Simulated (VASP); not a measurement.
Set up this calculation in VASP 6.6.1, as the native input.

- Task: single point
- Functional: PBE
- Potentials or basis: VASP PAW PBE potentials, release 64 (Ti_sv, Si, H)
- Cutoff: 520 eV
- k mesh: 2 × 2 × 2
- Occupations: methfessel-paxton, width 0.1 eV
- Spin: no spin polarisation
- Dipole correction: no
- Further INCAR settings: LREAL = Auto; ALGO = Normal; EDIFF = 1e-06; NBANDS = 190

The structure of Ti16Si32H (a cell with a defect) lies in POSCAR:

```
Ti16Si32H
1.0
    4.8081252000      8.2721766700      0.0000000000
    4.8081252000     -8.2721766700      0.0000000000
   -4.8081252000      0.0000000000     -8.5559772600
Ti Si H
16 32 1
Direct
    0.2505013613      0.2511089315     -0.0005031456
    0.3753805370      0.1251393181      0.2491477448
    0.2509964253      0.2523994110      0.4998351869
    0.3758317179      0.1262788860      0.7498170808
    0.2501536667      0.7508995290     -0.0005505565
    0.3776899198      0.6271343244      0.2523379962
    0.2492559639      0.7505504246      0.4987888296
    0.3763035429      0.6264223470      0.7502997559
    0.7474472401      0.2490694397     -0.0025844298
    0.8763824688      0.1271081293      0.2504287648
    0.7508714651      0.2509368069      0.4998040014
    0.8770217623      0.1275922048      0.7514262974
    0.7503860668      0.7511193717      0.0002790724
    0.8755515334      0.6263586470      0.2497905699
    0.7501450818      0.7510473346      0.5001918470
    0.8761332169      0.6263655729      0.7503792304
    0.4165313430      0.0819391909     -0.0015176605
    0.0825554337      0.4195887605      0.0026367272
    0.0271977390      0.4524785936      0.2474801558
    0.2072135873      0.2878611248      0.2472900828
    0.4183496100      0.0839816931      0.5001421719
    0.0806359888      0.4170194365      0.5025655006
    0.0428658566      0.4581021098      0.7514125338
    0.2081341119      0.2942053565      0.7499837371
    0.4177128352      0.5829902692     -0.0005423329
    0.0826525544      0.9185819237     -0.0005394753
    0.0433956430      0.9580246659      0.2498471022
    0.2078299231      0.7962648937      0.2488847373
    0.4332832705      0.5791674960      0.5068624897
    0.0825655648      0.9196721602      0.4999665126
    0.0439325841      0.9586291781      0.7501489470
    0.2074427362      0.7930319255      0.7494131718
    0.9183263844      0.0848842716      0.0008322880
    0.5824542489      0.4187348952     -0.0005418442
    0.5440454345      0.4577964114      0.2492591890
    0.7035031491      0.2917993491      0.2486575020
    0.9185231859      0.0832672541      0.5002233404
    0.5850245680      0.4162597524      0.4997220950
    0.5439693206      0.4585605749      0.7507767612
    0.7079871058      0.2938853019      0.7494958544
    0.9174557807      0.5829574620     -0.0007003570
    0.5829435054      0.9187009694      0.0000110734
    0.5433009999      0.9583888446      0.2491749296
    0.7085726716      0.7944631766      0.2503142959
    0.9177361525      0.5835150419      0.4999703831
    0.5861566896      0.9230095320      0.5011094022
    0.5426547383      0.9567631306      0.7485190223
    0.7131026573      0.7993040925      0.7539514102
    0.2639705843      0.5806606930      0.3779563302
```

The input as run:

INCAR

```
ALGO = Normal
EDIFF = 1E-6
ENCUT = 520
GGA = PE
ISIF = 2
ISMEAR = 1
LASPH = True
LCHARG = False
LREAL = Auto
LUSENCCL = False
LWAVE = False
NBANDS = 190
NELM = 100
PREC = Accurate
SIGMA = 0.1
```

KPOINTS

```
k-points
0
Gamma
  2 2 2
```

Potentials or basis: VASP PAW PBE potentials, release 64 (Ti_sv, Si, H).

Command:

```console
$ cat potpaw_PBE.64/Ti_sv/POTCAR potpaw_PBE.64/Si/POTCAR potpaw_PBE.64/H/POTCAR > POTCAR
$ mpirun -np 1 vasp_std > vasp.out
```

It gave:

```yaml
Pressure: 0.3 GPa
Largest_force: 0.014 eV/Å
Band_gap_on_the_k_mesh: zero (an odd number of electrons rules out a gap without spin polarisation)
```

Caveat: the k points lie up to 0.42 Å⁻¹ apart, too coarse for converged energies and pressures of a metal; an odd number of electrons without spin polarisation forces a metal; a magnetic or distorted state may lie lower.

Run time: 4.9 min on 1 × NVIDIA H100 80GB with 1 thread of AMD EPYC 7R13 Processor (Zen 3), on a shared host, peak memory 2 GiB.
